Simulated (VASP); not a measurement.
# Zn2B (P1) in VASP: relaxation of cell and atoms with PBE

Aim: the relaxation of cell and atoms of Zn2B with PBE.

Program: VASP 6.6.1. These are calculated values, not measurements. Logs are shortened: lines on timing, memory, paths and dates and some standing lists are left out, and cuts for length are marked.

## (1) The cell of the first run

The typed cell holds 6 atoms: a = 3.727 Å, b = 3.794 Å, c = 6.471 Å, α = 74.32°, β = 75.15°, γ = 60.63°.

## (2) Relaxation of cell and atoms, PBE

Contents of INCAR:

```
SYSTEM = Zn2B
PREC = Accurate ; ENCUT = 600
EDIFF = 1E-7 ; ISMEAR = 0
SIGMA = 0.2 ; LREAL = .False.
LASPH = .True. ; NELM = 100
ALGO = Normal ; ISIF = 3
LWAVE = .False. ; LCHARG = .False.
GGA = PE ; IBRION = 2
NSW = 80 ; EDIFFG = -0.025
```

Contents of KPOINTS:

```
regular mesh
0
Gamma
  6 6 6
  0 0 0
```

Contents of POSCAR:

```
Zn2B
1.0
    0.0347393940      2.5985981262      2.6717341951
    2.7212949421      2.6438434631     -0.0105059430
   -2.6519239186      5.2288218457     -2.7380991824
Zn B
4 2
Direct
    0.4123891109      0.3177619764      0.9029138543
    0.8911617372      0.8699229065      0.3460130573
    0.1935403270      0.1039168753      0.5903186625
    0.6093566169      0.6187733723      0.0948034803
   -0.0322345366      0.0445035154      1.0111978654
    0.4257867446      0.5451213541      0.5547530801
```

Potentials or basis: VASP PAW PBE potentials, release 64 (Zn, B).

On the command line:

```
> cat potpaw_PBE.64/Zn/POTCAR potpaw_PBE.64/B/POTCAR > POTCAR
> mpirun -np 1 vasp_std > vasp.out
```

OUTCAR:

```text
SYSTEM = Zn2B
   PREC = Accurate
   ENCUT = 600
   EDIFF = 1E-7
   ISMEAR = 0
   LREAL = .False.
   LASPH = .True.
   NELM = 100
   ISIF = 3
   GGA = PE
   IBRION = 2
   NSW = 80
   EDIFFG = -0.025

 ion  position               nearest neighbor table
   1  0.412  0.318  0.903-   5 2.02   6 2.18   5 2.24   4 2.33   4 2.43   5 2.61   4 2.70   3 2.79
                             3 2.96   3 2.98
   2  0.891  0.870  0.346-   5 2.08   6 2.32   6 2.52   3 2.54   4 2.61   3 2.69   4 2.70   4 2.71
                             3 2.73
   3  0.194  0.104  0.590-   6 1.91   6 2.17   2 2.54   6 2.54   2 2.69   2 2.73   1 2.79   1 2.96
                             1 2.98
   4  0.609  0.619  0.095-   5 2.06   5 2.24   1 2.33   1 2.43   5 2.44   2 2.61   2 2.70   1 2.70
                             2 2.71
   5  0.968  0.045  0.011-   1 2.02   4 2.06   2 2.08   1 2.24   4 2.24   4 2.44   1 2.61
   6  0.426  0.545  0.555-   3 1.91   3 2.17   1 2.18   2 2.32   2 2.52   3 2.54

  LATTYP: Found a triclinic cell.
 ALAT       =     3.7941355793
 B/A-ratio  =     1.0006449680
 C/A-ratio  =     2.0141398248
 COS(alpha) =     0.0016235284
 COS(beta)  =     0.5068528019
 COS(gamma) =     0.5177952676

  Lattice vectors:

 A1 = (  -2.7212949421,  -2.6438434631,   0.0105059430)
 A2 = (  -2.6865555481,  -0.0452453369,   2.6822401381)
 A3 = (  -5.4079582547,  -0.0136197436,  -5.3993274345)

Analysis of symmetry for initial positions (statically):
=====================================================================
 Subroutine PRICEL returns:
 Original cell was already a primitive cell.

 Routine SETGRP: Setting up the symmetry group for a
 triclinic supercell.

 Subroutine GETGRP returns: Found  1 space group operations
 (whereof  1 operations were pure point group operations)
 out of a pool of  2 trial point group operations.

The static configuration has the point symmetry C_1 .

Analysis of symmetry for dynamics (positions and initial velocities):
=====================================================================
 Subroutine PRICEL returns:
 Original cell was already a primitive cell.

 Routine SETGRP: Setting up the symmetry group for a
 triclinic supercell.

 Subroutine GETGRP returns: Found  1 space group operations
 (whereof  1 operations were pure point group operations)
 out of a pool of  2 trial point group operations.

The dynamic configuration has the point symmetry C_1 .

 Subroutine INISYM returns: Found  1 space group operations
 (whereof  1 operations are pure point group operations),
 and found     1 'primitive' translations
[... 120 lines left out ...]
   IALGO  =     38    algorithm
   IMIX   =      4    mixing-type and parameters
     AMIX     =   0.40;   BMIX     =  1.00
     AMIX_MAG =   1.60;   BMIX_MAG =  1.00
  volume/ion in A,a.u.               =      12.66        85.40
  Fermi-wavevector in a.u.,A,eV,Ry     =   1.461258  2.761377 29.052174  2.135275
  Thomas-Fermi vector in A             =   2.577611
   LORBIT       =      0    0 simple, 1 ext, 2 COOP (PROOUT), +10 PAW based schemes
   GGA     = PE    functional components
   LHFCALC =     F    Hartree Fock is set to
   AEXX    =    0.0000 exact exchange contribution
   IVDW    =     0    specifies the selected vdW correction
   LEPSILON=     F    determine dielectric tensor
   LRPA    =     F    only Hartree local field effects (RPA)
 conjugate gradient relaxation of ions
 non-spin polarized calculation
 Gauss-broadening in eV      SIGMA  =   0.20
  energy-cutoff  :      600.00
  volume of cell :       75.93
 maximum number of plane-waves:      2559
 NGX is ok and might be reduce to    30
   NGX = 15   NGY = 15   NGZ = 25

--------------------------------------- Ionic step        1  -------------------------------------------

 number of electron      54.0000016 magnetization

 Free energy of the ion-electron system (eV)
  ---------------------------------------------------
  ext. energy  EPLUGINS =         0.00000000
  ---------------------------------------------------
  free energy    TOTEN  =       -14.40831602 eV

  energy without entropy =      -14.36798912  energy(sigma->0) =      -14.38815257

------------------------ aborting loop because EDIFF is reached ----------------------------------------

  FORCE on cell =-STRESS in cart. coord.  units (eV):
  Direction    XX          YY          ZZ          XY          YZ          ZX
  --------------------------------------------------------------------------------------
  -------------------------------------------------------------------------------------
  Total        4.2452885      5.2131632      1.3992463      1.2637522     -1.0638067     -1.5700420
  in kB       89.5736227    109.9953290     29.5234493     26.6645872    -22.4458294    -33.1271598
  external PRESSURE =      76.3641337 kB  Pullay stress =       0.0000000 kB
[... 101 lines left out ...]
  FREE ENERGIE OF THE ION-ELECTRON SYSTEM (eV)
  ---------------------------------------------------
  free  energy   TOTEN  =       -15.0587900220 eV

  energy  without entropy=      -15.0150979017  energy(sigma->0) =      -15.03694396

[... ionic steps 4 to 13 ...]

--------------------------------------- Ionic step       14  -------------------------------------------

 number of electron      54.0000036 magnetization

------------------------ aborting loop because EDIFF is reached ----------------------------------------
[... 75 lines left out ...]
--------------------------------------- Ionic step       16  -------------------------------------------

 number of electron      54.0000035 magnetization

 Free energy of the ion-electron system (eV)
  ---------------------------------------------------
  ext. energy  EPLUGINS =         0.00000000
  ---------------------------------------------------
  free energy    TOTEN  =       -15.78281837 eV

  energy without entropy =      -15.74677829  energy(sigma->0) =      -15.76479833

 E-fermi :   3.3153     XC(G=0): -11.6318

 val. band max:        3.3150378853   @ k =  -0.0000   0.1667   0.0000
 cond. band min:       3.3875636425   @ k =   0.5000   0.1667   0.5000
 fundamental gap:      0.0725257572
 Fermi energy:         3.3153122946

 k-point     1 :       0.0000    0.0000    0.0000
  band No.  band energies     occupation
      1      -8.1070      2.00000
      2      -5.8671      2.00000
      3      -4.5862      2.00000
      4      -4.5854      2.00000
      5      -4.5825      2.00000
      6      -4.4978      2.00000
[... 829 lines left out ...]
     31       7.7151      0.00000
     32       8.9889      0.00000

 [... further k-points ...]
[... 5 lines left out ...]
  --------------------------------------------------------------------------------------
  -------------------------------------------------------------------------------------
  Total        0.0639705      0.0478829      0.0851567     -0.0051798      0.0201196      0.0028796
  in kB        1.3795683      1.0326281      1.8364625     -0.1117051      0.4338937      0.0621004
  external PRESSURE =       1.4162196 kB  Pullay stress =       0.0000000 kB
[... 21 lines left out ...]
  FREE ENERGIE OF THE ION-ELECTRON SYSTEM (eV)
  ---------------------------------------------------
  free  energy   TOTEN  =       -15.7828183713 eV

  energy  without entropy=      -15.7467782889  energy(sigma->0) =      -15.76479833

 reached required accuracy - stopping structural energy minimisation
```

OSZICAR:

```text
N       E                     dE             d eps       ncg     rms          rms(c)
DAV:   1     0.356430296915E+03    0.35643E+03   -0.29042E+04  7168   0.276E+03
DAV:   2     0.985830206983E+01   -0.34657E+03   -0.34009E+03  7224   0.477E+02
DAV:   3    -0.167956558381E+02   -0.26654E+02   -0.26398E+02  8408   0.139E+02
DAV:   4    -0.172931058186E+02   -0.49745E+00   -0.49629E+00  7664   0.179E+01
[... 190 lines left out ...]
DAV:   3    -0.157828379798E+02    0.47103E-04   -0.89997E-05  8032   0.127E-01    0.332E-02
DAV:   4    -0.157828188780E+02    0.19102E-04   -0.23242E-05  9248   0.109E-01    0.633E-03
DAV:   5    -0.157828186906E+02    0.18736E-06   -0.55642E-06  8216   0.669E-02    0.271E-03
DAV:   6    -0.157828183875E+02    0.30312E-06   -0.19256E-06  9296   0.209E-02    0.118E-03
DAV:   7    -0.157828183713E+02    0.16174E-07   -0.53960E-07  6808   0.139E-02
  16 F= -.15782818E+02 E0= -.15764798E+02  d E =-.391407E-03
```

CONTCAR:

```text
Zn2B
   1.00000000000000
    -0.0006990983132058    2.6480484946027611    2.6492455423182197
     2.6488923554589667    2.6509471109498195    0.0000838690216625
    -2.6458071386517279    5.2964942477375523   -2.6429307401928059
  Zn              B
     4     2
Direct
     0.3751244031386028    0.3735383795056513    0.8757753014922215
     0.8744839008807392    0.8764294682162606    0.3754293709749101
     0.1248833812677170    0.1263045143310097    0.6244121209734368
     0.6254484527158782    0.6239523443568018    0.1245189323338314
     0.0003450674313503    0.9982404103975324    0.9998596745408002
     0.4997147945657193    0.5015348831927439    0.5000045995848053

  0.00000000E+00  0.00000000E+00  0.00000000E+00
  0.00000000E+00  0.00000000E+00  0.00000000E+00
  0.00000000E+00  0.00000000E+00  0.00000000E+00
  0.00000000E+00  0.00000000E+00  0.00000000E+00
  0.00000000E+00  0.00000000E+00  0.00000000E+00
  0.00000000E+00  0.00000000E+00  0.00000000E+00
```

Run time: 74 min. Hardware: 1 thread of AMD EPYC 7R43 (Zen 3), shared host; peak memory 0.38 GiB.

What came out:

```
Free energy                            : -15.7828 eV
Relaxed volume                         : 12.38 Å³/atom
Relaxed cell                           : a = 3.746 Å, b = 3.748 Å, c = 6.484 Å, α = 73.18°, β = 73.19°, γ = 60.00°
Space group after relaxing (to 0.05 Å) : Fm-3m (No. 225)
Energy gained by relaxing              : 229.1 meV/atom
Ionic steps                            : 16
Pressure after relaxing                : 0.1 GPa
Largest force after relaxing           : 0.021 eV/Å
Band gap on the k mesh                 : zero (band 27 reaches 5.47 eV, above the bottom of band 28 at 2.02 eV)
```

Forces in eV/Å, atoms in the order of the input:
```
Zn   0.013 -0.003  0.001
Zn  -0.017 -0.007  0.001
Zn  -0.007 -0.003  0.003
Zn   0.009  0.003 -0.001
B    0.011  0.017 -0.004
B   -0.009 -0.009  0.000
```

The path:
```tsv
step	energy change (eV)	largest force (eV/Å)	pressure (GPa)	volume (Å³)
1	0.0000	2.5849	7.64	75.93
2	-0.6454	1.2477	-5.54	82.71
3	-0.6505	1.2316	-4.61	81.94
4	-0.9284	1.1260	-2.59	78.73
5	-1.1549	0.6546	4.71	72.54
6	-1.2783	0.6649	2.51	73.22
7	-1.2837	0.6781	2.13	73.40
8	-1.3446	0.3304	-0.80	75.03
9	-1.3505	0.2269	-1.92	75.75
10	-1.3693	0.1427	-0.24	74.55
11	-1.3705	0.1153	0.33	74.18
12	-1.3732	0.0621	0.13	74.30
13	-1.3741	0.0514	-0.09	74.44
14	-1.3741	0.0502	-0.08	74.43
15	-1.3744	0.0318	0.05	74.35
16	-1.3745	0.0211	0.14	74.29
```

Final structure:
```cif
data_structure
_symmetry_space_group_name_H-M 'P 1'
_symmetry_Int_Tables_number 1
_cell_length_a 3.7458
_cell_length_b 3.7476
_cell_length_c 6.4837
_cell_angle_alpha 73.177
_cell_angle_beta 73.185
_cell_angle_gamma 60.002
_cell_volume 74.29
loop_
_atom_site_label
_atom_site_type_symbol
_atom_site_fract_x
_atom_site_fract_y
_atom_site_fract_z
_atom_site_occupancy
Zn1 Zn 0.37512 0.37354 0.87578 1
Zn2 Zn 0.87448 0.87643 0.37543 1
Zn3 Zn 0.12488 0.12630 0.62441 1
Zn4 Zn 0.62545 0.62395 0.12452 1
B1 B 0.00035 0.99824 0.99986 1
B2 B 0.49971 0.50153 0.50000 1
```

Levels at points of the mesh, in eV from the Fermi level:
```
           k point  band 25  band 26  band 27  band 28  band 29  band 30
(0.00, 0.00, 0.00)     0.67     2.15     2.15     2.16     3.40     4.44
(0.50, 0.00, 0.00)    -2.21    -2.21    -1.02    -1.02     2.99     2.99
(0.00, 0.50, 0.00)    -2.21    -2.20    -1.01    -1.01     3.00     3.00
(0.50, 0.50, 0.00)    -2.20    -2.19     0.66     0.68     1.69     2.79
(0.00, 0.00, 0.50)     1.16     1.16     1.16     1.16     3.74     3.74
(0.50, 0.00, 0.50)    -2.21    -2.19     0.65     0.68     1.68     2.79
(0.00, 0.50, 0.50)    -2.20    -2.19     0.66     0.68     1.68     2.79
(0.50, 0.50, 0.50)    -2.21    -2.21    -1.02    -1.01     2.99     3.00
```
